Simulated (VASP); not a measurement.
Input of a VASP 6.6.1 run:

File POSCAR:

```
OsIBr
1.0
    3.7533214777      0.0000000000      0.0000000000
   -1.8766607389      3.2504717483      0.0000000000
    0.0000000000      0.0000000000     30.9119133568
Os Br I
1 1 1
Direct
    0.3333333333      0.6666666667      0.2845175051
    0.6666666667      0.3333333333      0.3468768991
    0.6666666667      0.3333333333      0.2420552488
```

File INCAR.step1:

```
ALGO = Normal ; DIPOL = 0.5 0.5 0.291
EDIFF = 1E-4 ; ENCUT = 520
GGA = PE ; IDIPOL = 3
ISMEAR = 0 ; LASPH = T
LCHARG = F ; LDIPOL = T
LREAL = F ; LWAVE = T
NBANDS = 18 ; NELM = 60
PREC = Accurate ; SIGMA = 0.01
```

The input INCAR.step2:

```
ALGO = Normal ; DIPOL = 0.5 0.5 0.291
EDIFF = 1E-7 ; ENCUT = 520
IDIPOL = 3 ; ISIF = 2
ISMEAR = 0 ; ISTART = 1
LASPH = T ; LCHARG = T
LDIPOL = T ; LELF = T
LMIXTAU = T ; LREAL = F
LVACPOTAV = T ; LVHAR = T
LWAVE = F ; METAGGA = R2SCAN
NBANDS = 18 ; NELM = 60
PREC = Accurate ; SIGMA = 0.01
```

File KPOINTS:

```
k-points
0
Gamma
  12 12 1
```

Potentials or basis: VASP PAW PBE potentials, release 64 (Os, Br, I).

The run is started by

```sh
$ cat potpaw_PBE.64/Os/POTCAR potpaw_PBE.64/Br/POTCAR potpaw_PBE.64/I/POTCAR > POTCAR
$ cp INCAR.step1 INCAR
$ mpirun -np 1 vasp_std > vasp.out
$ cp INCAR.step2 INCAR
$ mpirun -np 1 vasp_std > vasp.out
```

Q: Predict the largest force.

A: 0.009 eV/Å.

Q: Estimate the ionisation potential of the upper face.

A: 5.77 eV.

Forces on the atoms (eV/Å):
```
Os   0.000  0.000 -0.009
Br   0.000  0.000  0.004
I    0.000  0.000  0.005
```

Caveat: the PAW data sets were made with another functional, which shifts forces and pressure a little.

Timing: the r2SCAN single point behind this (3 atoms in its input) took 15 min of wall time on one MPI rank of Intel Xeon Platinum 8259CL (Skylake/Cascade Lake). The host was shared with other jobs.
